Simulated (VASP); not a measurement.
Wanted: the native input for a VASP 6.6.1 run.

* Task: single point
* Functional: PBEsol
* Potentials or basis: VASP PAW PBE potentials, release 64 (Mg, Se)
* Cutoff: 600 eV
* k mesh: 6 × 4 × 6
* Occupations: gaussian, width 0.02 eV
* Spin: no spin polarisation
* Dipole correction: no
* Further INCAR settings: ALGO = Normal; EDIFF = 1e-06; NBANDS = 16

The structure of MgSe (hm.eB) lies in POSCAR:

```
MgSe
1.0
    4.1000012079      0.0000000000      0.0000000000
    0.0000000000      5.7982773853      0.0000000000
    0.0000000000      0.0000000000      4.3005873090
Mg Se
2 2
Direct
    0.0000000000     -0.0051101994     -0.0000050500
    0.5000000000      0.4948898006      0.4999949500
    0.5000000000      0.2551101994     -0.0000050500
    0.0000000000      0.7551101994      0.4999949500
```

These files were run (other wordings do the same):

INCAR

```
ALGO = Normal ; EDIFF = 1E-6
ENCUT = 600 ; GGA = PS
GGA_COMPAT = False ; ISIF = 2
ISMEAR = 0 ; LASPH = True
LCHARG = True ; LELF = True
LREAL = False ; LVHAR = True
LWAVE = False ; NBANDS = 16
NELM = 120 ; PREC = Accurate
SIGMA = 0.02
```

KPOINTS

```
k-points
0
Gamma
  6 4 6
```

Potentials or basis: VASP PAW PBE potentials, release 64 (Mg, Se).

The run is started by

```sh
$ cat potpaw_PBE.64/Mg/POTCAR potpaw_PBE.64/Se/POTCAR > POTCAR
$ mpirun -np 1 vasp_std > vasp.out
```

It gave:

The pressure is 1.1 GPa. The band gap on the k mesh is 2.46 eV.

Caveat: the PAW data sets were made with another functional, which shifts forces and pressure a little.

It took 62 s on 1 thread of Intel(R) Xeon(R) 6975P-C (Granite Rapids), with other jobs on the host, peak memory 0.29 GiB.
